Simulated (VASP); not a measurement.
Set up this calculation in VASP 6.6.1, as the native input.

- Task: single point
- Functional: r2SCAN
- Potentials or basis: VASP PAW PBE potentials, release 64 (Sn_d)
- Cutoff: 520 eV
- k mesh: 6 × 6 × 6
- Occupations: fermi-dirac, width 0.05 eV
- Spin: no spin polarisation
- Dipole correction: no
- Further INCAR settings: ALGO = Normal; EDIFF = 1e-06; NBANDS = 21

Sn:

```
CELL_PARAMETERS angstrom
0.00000 3.28503 3.28503
3.28503 0.00000 3.28503
3.28503 3.28503 0.00000
ATOMIC_POSITIONS crystal
Sn 0.00000 0.00000 0.00000
Sn 0.25000 0.25000 0.25000
```

This isn't the form of Sn at room conditions, which is tetragonal (white tin).

One way to write it, as run:

POSCAR

```
Sn
1.0
    0.0000000000      3.2850271305      3.2850271305
    3.2850271305      0.0000000000      3.2850271305
    3.2850271305      3.2850271305      0.0000000000
Sn
2
Direct
    0.0000000000      0.0000000000      0.0000000000
    0.2500000000      0.2500000000      0.2500000000
```

INCAR.step1

```
PREC     = Accurate       # precision mode
ENCUT    = 520            # plane-wave cutoff, eV
ISMEAR   = -1             # smearing method
SIGMA    = 0.05           # smearing width, eV
LREAL    = F              # projectors in reciprocal space
LASPH    = T              # aspherical terms in the spheres
NELM     = 60             # most SCF steps
NBANDS   = 21             # bands
GGA      = PE             # functional
ALGO     = Normal         # electronic algorithm
EDIFF    = 1E-4           # SCF threshold, eV
LWAVE    = T              # write WAVECAR
LCHARG   = F              # write CHGCAR
```

INCAR.step2

```
PREC     = Accurate       # precision mode
ENCUT    = 520            # plane-wave cutoff, eV
EDIFF    = 1E-6           # SCF threshold, eV
ISMEAR   = -1             # smearing method
SIGMA    = 0.05           # smearing width, eV
LREAL    = F              # projectors in reciprocal space
LASPH    = T              # aspherical terms in the spheres
NELM     = 60             # most SCF steps
ALGO     = Normal         # electronic algorithm
ISIF     = 2              # what is computed and relaxed
LWAVE    = F              # write WAVECAR
LCHARG   = F              # write CHGCAR
METAGGA  = R2SCAN         # meta-GGA
LMIXTAU  = T            
NBANDS   = 21             # bands
ISTART   = 1
```

KPOINTS

```
regular mesh
0
Gamma
  6 6 6
```

Potentials or basis: VASP PAW PBE potentials, release 64 (Sn_d).

Command:

```console
$ cat potpaw_PBE.64/Sn_d/POTCAR > POTCAR
$ cp INCAR.step1 INCAR
$ mpirun -np 1 vasp_std > vasp.out
$ cp INCAR.step2 INCAR
$ mpirun -np 1 vasp_std > vasp.out
```

It gave:

```json
{"Pressure": "-0.1 GPa", "Band gap on the k mesh": "zero (filled and empty bands touch)"}
```

Caveat: the PAW data sets were made with another functional, which shifts forces and pressure a little; spin-orbit coupling is left out, which moves the levels of the heavy elements.

Wall time 74 s on 1 thread of Intel(R) Xeon(R) Platinum 8259CL CPU @ 2.50GHz (Skylake/Cascade Lake), on a shared host, peak memory 0.21 GiB.
